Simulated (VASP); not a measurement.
**Re: single point with PBE**

Crystal: Re.

```
Re
1.0
     2.82982    0.00000    0.00000
    -1.41491    2.45070    0.00000
     0.00000    0.00000    4.57043
Re
2
Direct
  0.33333 0.66667 0.25000
  0.66667 0.33333 0.75000
```

| Property | Result |
| --- | --- |
| Program | VASP 6.6.1 |
| Task | single point |
| Functional | PBE |
| Potentials or basis | VASP PAW PBE potentials, release 64 (Re) |
| Cutoff | 520 eV |
| k mesh | 18 × 18 × 10 |
| Occupations | gaussian, width 0.1 eV |
| Spin | no spin polarisation |
| Dipole correction | no |
| Further INCAR settings | ALGO = Fast; EDIFF = 1e-06; NBANDS = 14 |

| Property | Result |
| --- | --- |
| Pressure | -19.4 GPa |
| Band gap on the k mesh | zero (bands 7 and 8 overlap by 2.79 eV) |

Stress tensor (GPa, compression positive):
```
-19.34   0.00   0.00
  0.00 -19.34   0.00
  0.00   0.00 -19.51
```

Levels at points of the mesh, in eV from the Fermi level:
| k point | band 5 | band 6 | band 7 | band 8 | band 9 | band 10 |
| --- | --- | --- | --- | --- | --- | --- |
| (0.00, 0.00, 0.00) | -1.38 | -0.64 | -0.64 | 0.19 | 0.19 | 0.51 |
| (0.50, 0.00, 0.00) | -1.68 | -1.25 | -0.55 | 3.55 | 3.90 | 4.02 |
| (0.00, 0.00, 0.50) | -1.50 | -1.50 | -1.50 | -1.50 | 2.29 | 2.29 |
| (0.50, 0.00, 0.50) | 0.39 | 0.39 | 0.81 | 0.81 | 3.82 | 3.82 |

Run time: 91 s on 1 thread of Intel(R) Xeon(R) 6975P-C (Granite Rapids), on a shared host, peak memory 0.21 GiB.

Caveat: the cell stands under tension; spin-orbit coupling is left out, which moves the levels of the heavy elements.
